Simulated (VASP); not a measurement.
**TaTe: elastic constants with PBEsol**

The system is TaTe.

```
Ta Te
1.0
     3.61695    0.00000    0.00000
     0.00000    3.61695    0.00000
     0.00000    0.00000    3.61695
Ta Te
1 1
Direct
  0.00000 0.00000 0.00000
  0.50000 0.50000 0.50000
```

- Program: VASP 6.6.1
- Task: elastic constants
- Functional: PBEsol
- Potentials or basis: VASP PAW PBE potentials, release 64 (Ta_pv, Te)
- Cutoff: 500 eV
- k mesh: 5 × 5 × 5
- Occupations: fermi-dirac, width 0.05 eV
- Spin: no spin polarisation
- Dipole correction: no
- Ions in elastic constants: relaxed
- Further INCAR settings: ALGO = Normal; EDIFF = 1e-08; NBANDS = 16; IBRION = 6; POTIM = 0.015; NSW = 1; ISIF = 3

```
Elastic constants C11, C12, C44                         : 113, 21, 38 GPa
Voigt bulk modulus                                      : 52 GPa
Highest phonon frequency at Γ, LO-TO splitting left out : 45 cm⁻¹
```

Phonon frequencies in cm⁻¹ (negative: imaginary):
```
              q point     frequencies
(0.000, 0.000, 0.000)  0 0 0 45 45 45
```

Elastic tensor in Voigt notation (GPa, in the Cartesian axes of the cell as first typed):
```
113  21  21   0   0   0
 21 113  21   0   0   0
 21  21 113   0   0   0
  0   0   0  38   0   0
  0   0   0   0  38   0
  0   0   0   0   0  38
```

Clamped-ion elastic tensor (GPa):
```
113  21  21   0   0   0
 21 113  21   0   0   0
 21  21 113   0   0   0
  0   0   0  38   0   0
  0   0   0   0  38   0
  0   0   0   0   0  38
```

It took 3.3 min on 1 thread of Intel Xeon 8481C, with other jobs on the host, peak memory 0.2 GiB.

On the elastic constants: the cell is under a tension of 20.3 GPa (a pressure of −20.3 GPa), the mean of the first three numbers on the first "in kB" line of OUTCAR. VASP's IBRION = 6 tables leave the pressure out of the nine constants of the upper-left block (C11, C12, …, C33). This is a convention, and it matters only for a stressed cell: the moduli and the test of stability need the slopes of stress against strain, which include it. So 20.3 GPa was taken from those nine, and the others, such as C44, are unchanged. That makes C11 113 GPa in place of 133, and the Voigt bulk modulus 52 GPa in place of 72.

Caveat: the cell is under stress, which shifts elastic constants; the PAW data sets were made with another functional, which shifts forces and pressure a little.
